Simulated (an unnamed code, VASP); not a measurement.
**MgSe: VASP beside the unnamed code**

```
CELL_PARAMETERS angstrom
0.00000 2.96893 2.96893
2.96893 0.00000 2.96893
2.96893 2.96893 0.00000
ATOMIC_POSITIONS crystal
Mg 0.00000 0.00000 0.00000
Se 0.25000 0.25000 0.25000
```

Alike in both runs: task single point; functional r2SCAN; k mesh 6 × 6 × 6; occupations gaussian, width 0.1 eV; no spin polarisation.

|  | VASP | unnamed code |
| --- | --- | --- |
| version | VASP 6.6.1 | unnamed code |
| potentials or method | VASP PAW PBE potentials, release 64 (Mg, Se), cutoff 660 eV | scalar-relativistic, plane waves, PAW |
| valence electrons in the cell | 8 | 26 |

|  | VASP | unnamed code | unnamed code less VASP |
| --- | --- | --- | --- |
| gap on the k mesh at the Fermi level (eV) | 3.34 | 3.36 | +0.016 |
| least direct gap on the mesh (eV) | 3.34 | 3.36 | +0.016 |
| pressure (GPa) | 0.0 | 0.2 | +0.21 |

VASP's potentials were made for PBE, not for r2SCAN. VASP's potentials hold 8 valence electrons a cell and the unnamed code's 26, so a difference there can come from the potentials and not from the codes.
